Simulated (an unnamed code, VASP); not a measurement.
**One calculation of AlN, two programs**

File INCAR:

```
PREC = Accurate
ENCUT = 520
EDIFF = 1E-7
ISMEAR = 0
SIGMA = 0.1
LREAL = F
LASPH = T
NELM = 150
ALGO = Normal
ISIF = 2
LWAVE = F
LCHARG = F
ISPIN = 2
MAGMOM = 0 0 0 0 1 1 1 1
LORBIT = 11
GGA = PE
NBANDS = 30
```

File KPOINTS:

```
regular mesh
0
Gamma
  6 6 6
```

The input POSCAR:

```
AlN
1.0
   -2.5534199700      2.5534199700      2.5448905800
    2.5534199700     -2.5534199700      2.5448905800
    2.5534199700      2.5534199700     -2.5448905800
Al N
4 4
Direct
    0.3766555500      0.3298773600      0.2497284300
    0.0801489200      0.1269271200      0.7502715700
    0.6701226400      0.9198510800      0.0467782000
    0.8730728800      0.6233444500      0.9532218000
    0.0798773600      0.3301489200      0.4532218000
    0.8769271200      0.6266555500      0.5467782000
    0.3733444500      0.9201226400      0.2502715700
    0.6698510800      0.1230728800      0.7497284300
```

Input for the unnamed code:

```yaml
crystal:
  lattice:
    - [-2.55341997, 2.55341997, 2.54489058]
    - [2.55341997, -2.55341997, 2.54489058]
    - [2.55341997, 2.55341997, -2.54489058]
  atoms:
    - { symbol: Al, position: [0.37665555, 0.32987736, 0.24972843] }
    - { symbol: Al, position: [0.08014892, 0.12692712, 0.75027157] }
    - { symbol: Al, position: [0.67012264, 0.91985108, 0.0467782] }
    - { symbol: Al, position: [0.87307288, 0.62334445, 0.9532218] }
    - { symbol: "N", position: [0.07987736, 0.33014892, 0.4532218], spin: 1.0 }
    - { symbol: "N", position: [0.87692712, 0.62665555, 0.5467782], spin: 1.0 }
    - { symbol: "N", position: [0.37334445, 0.92012264, 0.25027157], spin: 1.0 }
    - { symbol: "N", position: [0.66985108, 0.12307288, 0.74972843], spin: 1.0 }
basis:
  ecutwfc: 420
kpoints:
  mp_grid: { grid: [6, 6, 6] }
hamiltonian:
  xc: pbe
scf:
  occupations: { method: gaussian, width: 0.1 }
  lower_state_search: "off"
output:
  forces: true
  stress: true
  eigenvalues: true
  populations: true
magnetization:
  spin_polarized: true
```

Alike in both runs: task single point; functional PBE; k mesh 6 × 6 × 6; occupations gaussian, width 0.1 eV; collinear spin.

|  | VASP | unnamed code |
| --- | --- | --- |
| version | VASP 6.6.1 | unnamed code |
| potentials or method | VASP PAW PBE potentials, release 64 (Al, N) | scalar-relativistic, plane waves, PAW |
| plane-wave cutoff (eV) | 520 | 420 |
| valence electrons in the cell | 32 | 32 |

|  | VASP | unnamed code | unnamed code less VASP |
| --- | --- | --- | --- |
| gap on the k mesh at the Fermi level (eV) | none | none | - |
| rms of the force components (eV/Å) | 5.439 | 5.435 | -0.0043 |
| net moment per atom (μB) | 0.00 | 0.00 | 0.000 |

Atom by atom the forces differ by 0.014 eV/Å (rms over components). A gap of «none» marks a metal or a gap that the smearing closes. The functional is the same, so the differences come from potentials, cutoffs and numerics. The unnamed code's warnings: seeded moment not kept.

Run times:

|  | unnamed code | VASP |
| --- | --- | --- |
| wall time | 20 s | not given |
| run on | 1 thread | 1 core |
| processor | Intel Xeon at 2.7 GHz | Intel Xeon Platinum 8259CL (Skylake/Cascade Lake) |
| launch command | `dft run input.yaml --threads 1 --pin off --max-ram 2560MiB --backend cpu --events-out ev --progress --plain --runs-dir out` | `mpirun -np 1 vasp_std > vasp.out` |

Each time is that of a single run on a host shared with other jobs, which can slow it. A run may also have computed things that aren't shown. The unnamed code was a development build.
